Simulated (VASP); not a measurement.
Set up this calculation in VASP 6.6.1, as the native input.

```
Task                   : single point
Functional             : PBE
Potentials or basis    : VASP PAW PBE potentials, release 64 (Sr_sv, Cl)
Cutoff                 : 500 eV
k mesh                 : 4 × 4 × 4
Occupations            : fermi-dirac, width 0.025852 eV
Spin                   : collinear spin
Starting moments       : [0.0, 0.0, 4.0] μB
Dipole correction      : no
Further INCAR settings : ALGO = Normal; EDIFF = 1e-06; NBANDS = 23
```

The structure of SrCl2 lies in POSCAR:

```
SrCl2
1.0
    0.0000000000      3.4855000000      3.4855000000
    3.4855000000      0.0000000000      3.4855000000
    3.4855000000      3.4855000000      0.0000000000
Sr Cl
1 2
Direct
    0.0000000000      0.0000000000      0.0000000000
    0.2500000000      0.2500000000      0.2500000000
    0.7500000000      0.7500000000      0.7500000000
```

The input as run:

INCAR

```
ALGO = Normal
EDIFF = 1E-6
ENCUT = 500
GGA = PE
GGA_COMPAT = False
ISIF = 2
ISMEAR = -1
ISPIN = 2
LASPH = True
LCHARG = True
LELF = True
LORBIT = 11
LREAL = False
LVHAR = True
LWAVE = False
MAGMOM = 0 0 4
NBANDS = 23
NELM = 200
PREC = Accurate
SIGMA = 0.025851999786435532
```

KPOINTS

```
k-points
0
Gamma
  4 4 4
```

Potentials or basis: VASP PAW PBE potentials, release 64 (Sr_sv, Cl).

Command:

```bash
$ cat potpaw_PBE.64/Sr_sv/POTCAR potpaw_PBE.64/Cl/POTCAR > POTCAR
$ mpirun -np 1 vasp_std > vasp.out
```

Results of the run:

The pressure is 1.2 GPa and the band gap on the k mesh is 5.35 eV (least direct gap 5.50 eV). The net moment is 0.00 μB per cell and the valence electrons inside the program's atomic spheres are Sr 7.92; Cl 5.18.

Run time: 83 s on 1 thread of Intel Xeon 8259CL (shared host), peak memory 0.24 GiB.
